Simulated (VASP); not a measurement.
Wanted: the native input for a VASP 6.6.1 run.

```yaml
Task: relaxation of cell and atoms
Functional: PBE
Potentials_or_basis: VASP PAW PBE potentials, release 64 (Ga_d, B, As)
Cutoff: 500 eV
k_mesh: 4 × 4 × 2
Occupations: gaussian, width 0.2 eV
Spin: no spin polarisation
Dipole_correction: no
Further_INCAR_settings: ALGO = Normal; EDIFF = 1e-07; IBRION = 2; EDIFFG = -0.08; NSW = 36; ISIF = 3
```

The structure of Ga2BAs3 lies in POSCAR:

```
Ga2BAs3
1.0
    4.2815022200      0.0000000000      0.0000000000
   -2.1407511100      3.7078896900      0.0000000000
    0.0000000000      0.0000000000      7.4948503400
Ga B As
2 1 3
Direct
    0.6666666700      0.3333333300      0.7739710200
    0.6666666700      0.3333333300      0.2363370100
    0.0000000000      0.0000000000      0.9713420300
    0.3333333300      0.6666666700      0.0148940000
    0.3333333300      0.6666666700      0.4613460000
    0.0000000000      0.0000000000      0.5421109800
```

The cell was generated, and may not be a known phase.

These files were run (other wordings do the same):

INCAR

```
SYSTEM = Ga2BAs3
  PREC = Accurate
  ENCUT = 500
  EDIFF = 1E-7
  ISMEAR = 0
  SIGMA = 0.2
  LREAL = .FALSE.
  LASPH = .TRUE.
  NELM = 120
  ALGO = Normal
  ISIF = 3
  LWAVE = .FALSE.
  LCHARG = .FALSE.
  GGA = PE
  IBRION = 2
  NSW = 36
  EDIFFG = -0.08
  GGA_COMPAT = .FALSE.
  NELMIN = 4
```

KPOINTS

```
Automatic mesh
0
G
  4 4 2
  0 0 0
```

Potentials or basis: VASP PAW PBE potentials, release 64 (Ga_d, B, As).

Command:

```console
$ cat potpaw_PBE.64/Ga_d/POTCAR potpaw_PBE.64/B/POTCAR potpaw_PBE.64/As/POTCAR > POTCAR
$ mpirun -np 1 vasp_std > vasp.out
```

Results of the run:

```yaml
Relaxed_volume: 18.50 Å³/atom
Relaxed_cell: a = 3.541 Å, b = 3.541 Å, c = 10.226 Å, α = 90.00°, β = 90.00°, γ = 120.00°
Space_group_after_relaxing_to_0.1_Å: P3m1 (No. 156)
Energy_gained_by_relaxing: 350.7 meV/atom
Ionic_steps: 27
Pressure_after_relaxing: -0.3 GPa
Largest_force_after_relaxing: 0.074 eV/Å
Band_gap_on_the_k_mesh: zero (bands 22 and 23 overlap by 2.58 eV)
```

Caveat: the k points lie up to 0.51 Å⁻¹ apart in the final cell, too coarse for converged energies and pressures of a metal; a cell axis changed by over 15 % at a fixed basis, so the end point is rough; the relaxation stopped at a loose force limit of 0.08 eV/Å, so its end isn't a converged minimum.

Run time: 12 min on 1 thread of Intel(R) Xeon(R) Processor (Emerald Rapids), on a shared host, peak memory 0.25 GiB.
